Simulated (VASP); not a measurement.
# AlP in VASP: a series of runs

Aim: see how the results for AlP move with the level of theory and the settings. Levels: PBE+D3(BJ), RPBE+D3(BJ). Tasks: single point.

Everything below comes from runs of VASP 6.6.1. Logs are shortened: lines on timing, memory, paths and dates and some standing lists are left out, and cuts for length are marked.

### Step 1. The cell of the first run

The cell holds a slab with vacuum, 4 atoms: a = 3.926 Å, b = 3.926 Å, c = 17.518 Å, α = 90.00°, β = 90.00°, γ = 120.00°.

### Step 2. Single point, PBE+D3(BJ) (layers slid over each other)

INCAR reads:

```
PREC = Accurate
ENCUT = 400
EDIFF = 1E-6
ISMEAR = 0
SIGMA = 0.05
LREAL = False
LASPH = True
NELM = 120
ALGO = Normal
ISIF = 2
LWAVE = False
LCHARG = False
LDIPOL = True
IDIPOL = 3
DIPOL = 0.5 0.5 0.383
GGA = PE
IVDW = 12
NBANDS = 16
GGA_COMPAT = False
NELMDL = -8
```

KPOINTS reads:

```
Automatic mesh
0
Gamma
  9 9 1
```

POSCAR reads:

```
AlP
1.0
    3.9263056458      0.0000000000      0.0000000000
   -1.9631528229      3.4002804323      0.0000000000
    0.0000000000      0.0000000000     17.5175017991
Al P
2 2
Direct
    0.3333333333      0.6666666667      0.2573854966
    0.5000000000      1.3333333333      0.5090624166
    0.6666666667      0.3333333333      0.2568859448
    0.1666666667      1.6666666667      0.5085628648
```

Potentials or basis: VASP PAW PBE potentials, release 64 (Al, P).

Started as:

```bash
> cat potpaw_PBE.64/Al/POTCAR potpaw_PBE.64/P/POTCAR > POTCAR
> mpirun -np 1 vasp_std > vasp.out
```

OUTCAR:

```text
PREC = Accurate
   ENCUT = 400
   EDIFF = 1E-6
   ISMEAR = 0
   LREAL = False
   LASPH = True
   NELM = 120
   ISIF = 2
   GGA = PE
   IVDW = 12
   NELMDL = -8
 IVDW          = 12

 ion  position               nearest neighbor table
   1  0.333  0.667  0.257-   3 2.27   3 2.27   3 2.27
   2  0.500  0.333  0.509-   4 2.27   4 2.27   4 2.27
   3  0.667  0.333  0.257-   1 2.27   1 2.27   1 2.27
   4  0.167  0.667  0.509-   2 2.27   2 2.27   2 2.27

  LATTYP: Found a hexagonal cell.
 ALAT       =     3.9263056458
 C/A-ratio  =     4.4615736469

  Lattice vectors:

 A1 = (   3.9263056458,   0.0000000000,   0.0000000000)
 A2 = (  -1.9631528229,   3.4002804323,   0.0000000000)
 A3 = (   0.0000000000,   0.0000000000,  17.5175017991)

Analysis of symmetry for initial positions (statically):
=====================================================================
 Subroutine PRICEL returns:
 Original cell was already a primitive cell.

 Routine SETGRP: Setting up the symmetry group for a
 hexagonal supercell.

 Subroutine GETGRP returns: Found  1 space group operations
 (whereof  1 operations were pure point group operations)
 out of a pool of 24 trial point group operations.

The static configuration has the point symmetry C_1 .

Analysis of symmetry for dynamics (positions and initial velocities):
=====================================================================
 Subroutine PRICEL returns:
 Original cell was already a primitive cell.

 Routine SETGRP: Setting up the symmetry group for a
 hexagonal supercell.

 Subroutine GETGRP returns: Found  1 space group operations
 (whereof  1 operations were pure point group operations)
 out of a pool of 24 trial point group operations.

The dynamic configuration has the point symmetry C_1 .

 Subroutine INISYM returns: Found  1 space group operations
 (whereof  1 operations are pure point group operations),
 and found     1 'primitive' translations

----------------------------------------------------------------------------------------

                                     Primitive cell

  volume of cell :     233.8681

  direct lattice vectors                    reciprocal lattice vectors
     3.926305646  0.000000000  0.000000000     0.254692347  0.147046695  0.000000000
    -1.963152823  3.400280432  0.000000000     0.000000000  0.294093390  0.000000000
     0.000000000  0.000000000 17.517501799     0.000000000  0.000000000  0.057085766

  length of vectors
     3.926305646  3.926305646 17.517501799     0.294093390  0.294093390  0.057085766

  position of ions in fractional coordinates (direct lattice)
     0.333333333  0.666666667  0.257385497
     0.500000000  0.333333333  0.509062417
     0.666666667  0.333333333  0.256885945
     0.166666667  0.666666667  0.508562865

  ion indices of the primitive-cell ions
   primitive index   ion index
                 1           1
                 2           2
                 3           3
                 4           4

----------------------------------------------------------------------------------------

 KPOINTS: Automatic mesh

Automatic generation of k-mesh.
 Grid dimensions read from file:
 generate k-points for:    9    9    1

 Generating k-lattice:

  Cartesian coordinates                     Fractional coordinates (reciprocal lattice)
     0.028299150  0.016338522  0.000000000     0.111111111  0.000000000  0.000000000
     0.000000000  0.032677043  0.000000000     0.000000000  0.111111111  0.000000000
     0.000000000  0.000000000  0.057085766     0.000000000  0.000000000  1.000000000

  Length of vectors
     0.032677043  0.032677043  0.057085766

  Shift w.r.t. Gamma in fractional coordinates (k-lattice)
     0.000000000  0.000000000  0.000000000

 Subroutine IBZKPT returns following result:
 ===========================================

 Found     41 irreducible k-points:

 Following reciprocal coordinates:
            Coordinates               Weight
  0.000000  0.000000  0.000000      1.000000
  0.111111 -0.000000  0.000000      2.000000
  0.000000  0.111111  0.000000      2.000000
 -0.111111  0.111111  0.000000      2.000000
  0.222222 -0.000000  0.000000      2.000000
  0.000000  0.222222  0.000000      2.000000
[... 16 lines left out ...]
  0.333333  0.111111  0.000000      2.000000
 -0.111111  0.444444  0.000000      2.000000
 [... further k-points ...]
   k-points           NKPTS =     41   k-points in BZ     NKDIM =     41   number of bands    NBANDS=     16
   number of dos      NEDOS =    301   number of ions     NIONS =      4
   total plane-waves  NPLWV =  94080
   dimension x,y,z NGX =    28 NGY =   28 NGZ =  120
   dimension x,y,z NGXF=    56 NGYF=   56 NGZF=  240
   ions per type =               2   2
   NGX,Y,Z   is equivalent  to a cutoff of  11.86, 11.86, 11.39 a.u.
   NGXF,Y,Z  is equivalent  to a cutoff of  23.71, 23.71, 22.78 a.u.
 SYSTEM =  unknown system
   PREC   = accura    normal or accurate (medium, high low for compatibility)
   ISTART =      0    job   : 0-new  1-cont  2-samecut
   ICHARG =      2    charge: 1-file 2-atom 10-const
   ISPIN  =      1    spin polarized calculation?
   LNONCOLLINEAR =      F non collinear calculations
   LSORBIT =      F    spin-orbit coupling
   LASPH  =      T    aspherical Exc in radial PAW
   ENCUT  =  400.0 eV  29.40 Ry    5.42 a.u.   6.40  6.40 28.57*2*pi/ulx,y,z
   NELM   =    120;   NELMIN=  2; NELMDL= -8     # of ELM steps
   EDIFF  = 0.1E-05   stopping-criterion for ELM
   LREAL  =      F    real-space projection
   EDIFFG = 0.1E-04   stopping-criterion for IOM
   NSW    =      0    number of steps for IOM
   IBRION =     -1    ionic relax: 0-MD 1-quasi-New 2-CG
   NFREE  =      0    steps in history (QN), initial steepest desc. (CG)
   ISIF   =      2    stress and relaxation
   ISYM   =      2    0-nonsym 1-usesym 2-fastsym
   POTIM  = 0.5000    time-step for ionic-motion
   TEBEG  =    0.0;   TEEND  =   0.0 temperature during run
   PSTRESS=    0.0 pullay stress
   NELECT =      16.0000    total number of electrons
   NUPDOWN=      -1.0000    fix difference up-down
   EMIN   =  10.00;   EMAX   =-10.00  energy-range for DOS
   EFERMI =   0.00;   METHOD = LEGACY
   ISMEAR =     0;   SIGMA  =   0.05  broadening in eV -4-tet -1-fermi 0-gaus
   EFERMI_NEDOS =   21; number of points for ismear=-14 and -15
   IALGO  =     38    algorithm
   IMIX   =      4    mixing-type and parameters
     AMIX     =   0.40;   BMIX     =  1.00
     AMIX_MAG =   1.60;   BMIX_MAG =  1.00
  volume/ion in A,a.u.               =      58.47       394.55
  Fermi-wavevector in a.u.,A,eV,Ry     =   0.669563  1.265290  6.099682  0.448314
  Thomas-Fermi vector in A             =   1.744815
   LORBIT       =      0    0 simple, 1 ext, 2 COOP (PROOUT), +10 PAW based schemes
   GGA     = PE    functional components
   LHFCALC =     F    Hartree Fock is set to
   AEXX    =    0.0000 exact exchange contribution
   IVDW    =    12    specifies the selected vdW correction
   LEPSILON=     F    determine dielectric tensor
   LRPA    =     F    only Hartree local field effects (RPA)
 non-spin polarized calculation
 Gauss-broadening in eV      SIGMA  =   0.05
  energy-cutoff  :      400.00
  volume of cell :      233.87
 maximum number of plane-waves:      4281
 NGX is ok and might be reduce to    28
   NGX = 13   NGY = 13   NGZ = 57

 number of electron      15.9999999 magnetization

 dipolmoment           0.000000      0.000000     -0.003606 electrons x Angstroem

 Free energy of the ion-electron system (eV)
  ---------------------------------------------------
  ext. energy  EPLUGINS =         0.00000000
  ---------------------------------------------------
  free energy    TOTEN  =       -18.69838125 eV

  energy without entropy =      -18.69838125  energy(sigma->0) =      -18.69838125

 E-fermi :  -1.5605     XC(G=0):  -4.2309

 val. band max:       -1.8285445874   @ k =   0.3333   0.3333   0.0000
 cond. band min:       0.4066395172   @ k =   0.4444   0.4444   0.0000
 fundamental gap:      2.2351841046
 Fermi energy:        -1.5604655049

 k-point     1 :       0.0000    0.0000    0.0000
  band No.  band energies     occupation
      1     -12.5164      2.00000
      2     -12.4378      2.00000
      3      -4.1524      2.00000
      4      -3.3995      2.00000
      5      -2.8184      2.00000
      6      -2.8143      2.00000
[... 8 lines left out ...]
     15       2.7574      0.00000
     16       3.0122      0.00000

 k-point     2 :       0.1111   -0.0000    0.0000
  band No.  band energies     occupation
      1     -12.4050      2.00000
      2     -12.3278      2.00000
      3      -4.0313      2.00000
      4      -3.5964      2.00000
      5      -3.5384      2.00000
      6      -3.2691      2.00000
[... 8 lines left out ...]
     15       3.1482      0.00000
     16       3.1649      0.00000

 k-point     3 :       0.0000    0.1111    0.0000
  band No.  band energies     occupation
      1     -12.4051      2.00000
      2     -12.3278      2.00000
      3      -4.0310      2.00000
      4      -3.5934      2.00000
      5      -3.5408      2.00000
      6      -3.2699      2.00000
[... 8 lines left out ...]
     15       3.1559      0.00000
     16       3.1697      0.00000

 k-point     4 :      -0.1111    0.1111    0.0000
  band No.  band energies     occupation
      1     -12.4051      2.00000
      2     -12.3276      2.00000
      3      -4.0307      2.00000
      4      -3.5936      2.00000
      5      -3.5435      2.00000
      6      -3.2709      2.00000
[... 8 lines left out ...]
     15       3.1669      0.00000
     16       3.1852      0.00000
[... 324 lines left out ...]
 k-point    22 :       0.3333   -0.1111    0.0000
  band No.  band energies     occupation
      1     -11.8026      2.00000
      2     -11.7361      2.00000
      3      -5.7112      2.00000
      4      -5.6587      2.00000
      5      -3.8257      2.00000
      6      -3.7722      2.00000
[... 8 lines left out ...]
     15       3.9894      0.00000
     16       4.3101      0.00000

 k-point    23 :       0.3333    0.1111    0.0000
  band No.  band energies     occupation
      1     -11.3591      2.00000
      2     -11.3121      2.00000
      3      -6.6946      2.00000
      4      -6.6554      2.00000
      5      -4.1782      2.00000
      6      -4.1151      2.00000
[... 8 lines left out ...]
     15       4.8742      0.00000
     16       5.3392      0.00000

 k-point    24 :      -0.1111    0.4444    0.0000
  band No.  band energies     occupation
      1     -11.3630      2.00000
      2     -11.3078      2.00000
      3      -6.6970      2.00000
      4      -6.6536      2.00000
      5      -4.1712      2.00000
      6      -4.1212      2.00000
[... 8 lines left out ...]
     15       4.8018      0.00000
     16       5.3803      0.00000

 [... further k-points ...]

------------------------ aborting loop because EDIFF is reached ----------------------------------------

 vacuum level on the upper side and lower side of the slab       (xc-potential included)        -0.144        -0.079

 Edisp (eV)   -0.64030

 E8    (eV) :    -0.2706

  FORCE on cell =-STRESS in cart. coord.  units (eV):
  Direction    XX          YY          ZZ          XY          YZ          ZX
  --------------------------------------------------------------------------------------
  -------------------------------------------------------------------------------------
  Total      -0.08426    -0.06328    -0.69581     0.07116     0.02290     0.15502
  in kB      -0.57726    -0.43353    -4.76683     0.48751     0.15685     1.06202
  external pressure =       -1.93 kB  Pullay stress =        0.00 kB

 VOLUME and BASIS-vectors are now :
 -----------------------------------------------------------------------------
  energy-cutoff  :      400.00
  volume of cell :      233.87
      direct lattice vectors                 reciprocal lattice vectors
     3.926305646  0.000000000  0.000000000     0.254692347  0.147046695  0.000000000
    -1.963152823  3.400280432  0.000000000     0.000000000  0.294093390  0.000000000
     0.000000000  0.000000000 17.517501799     0.000000000  0.000000000  0.057085766

 POSITION                                       TOTAL-FORCE (eV/Angst)
 -----------------------------------------------------------------------------------
     -0.00000      2.26685      4.50875        -0.005464      0.005186      0.112816
      1.30877      1.13343      8.91750         0.005264     -0.005143     -0.113495
      1.96315      1.13343      4.50000        -0.029744     -0.010336      0.040039
     -0.65438      2.26685      8.90875         0.029945      0.010293     -0.039360
 -----------------------------------------------------------------------------------
    total drift:                               -0.000072     -0.000139     -0.000080

  FREE ENERGIE OF THE ION-ELECTRON SYSTEM (eV)
  ---------------------------------------------------
  free  energy   TOTEN  =       -19.3386840922 eV

  energy  without entropy=      -19.3386840922  energy(sigma->0) =      -19.33868409

 vacuum level on the upper side and lower side of the slab         3.346         3.412
```

Wall time 2.8 min (1 thread of Intel Xeon 8481C, shared host); peak memory 0.33 GiB.

What came out:

```
Free energy                : -19.3387 eV
Largest force              : 0.114 eV/Å
Band gap on the k mesh     : 2.24 eV (least direct gap 2.30 eV)
Dispersion energy per atom : -0.160 eV
```

Forces in eV/Å, atoms in the order of the input:
```
Al  -0.005  0.005  0.113
Al   0.005 -0.005 -0.113
P   -0.030 -0.010  0.040
P    0.030  0.010 -0.039
```

Caveat: the cell differs from its parent crystal (layers slid over each other).

### Step 3. Single point, RPBE+D3(BJ)

INCAR reads:

```
  ALGO = Normal
  DIPOL = 0.5 0.5 0.383
  EDIFF = 1E-6
  ENCUT = 400
  GGA = RP
  GGA_COMPAT = F
  IDIPOL = 3
  ISIF = 2
  ISMEAR = 0
  IVDW = 12
  LASPH = T
  LCHARG = F
  LDIPOL = T
  LREAL = F
  LWAVE = F
  NBANDS = 16
  NELM = 120
  NELMDL = -8
  PREC = Accurate
  SIGMA = 0.05
```

KPOINTS reads:

```
k-points
0
Gamma
  9 9 1
```

POSCAR reads:

```
AlP
1.0
    3.9263056458      0.0000000000      0.0000000000
   -1.9631528229      3.4002804323      0.0000000000
    0.0000000000      0.0000000000     17.5175017991
Al P
2 2
Direct
    0.3333333333      0.6666666667      0.2573854966
    0.3333333333      1.0000000000      0.5090624166
    0.6666666667      0.3333333333      0.2568859448
    0.0000000000      1.3333333333      0.5085628648
```

Potentials or basis: VASP PAW PBE potentials, release 64 (Al, P).

Started as:

```bash
> cat potpaw_PBE.64/Al/POTCAR potpaw_PBE.64/P/POTCAR > POTCAR
> mpirun -np 1 vasp_std > vasp.out
```

Wall time 2.2 min (1 thread of Intel Xeon 8481C, shared host); peak memory 0.33 GiB.

It converged, with:

| Property | Result |
| --- | --- |
| Free energy | -20.8718 eV |
| Largest force | 0.085 eV/Å |
| Band gap on the k mesh | 2.14 eV (least direct gap 2.27 eV) |
| Dispersion energy per atom | -0.768 eV |

Forces in eV/Å, atoms in the order of the input:
```
Al   0.009 -0.013  0.080
Al  -0.009  0.012 -0.083
P   -0.042 -0.011  0.038
P    0.042  0.012 -0.035
```

Levels at points of the mesh, in eV from the valence-band top:
| k point | band 4 | band 5 | band 6 | band 7 | band 8 | band 9 | band 10 | band 11 | band 12 | band 13 |
| --- | --- | --- | --- | --- | --- | --- | --- | --- | --- | --- |
| (0.00, 0.00, 0.00) | -1.64 | -1.06 | -1.06 | -1.03 | -1.03 | 2.24 | 2.63 | 4.28 | 4.46 | 4.46 |

Caveat: the PAW data sets were made with another functional, which shifts forces and pressure a little.
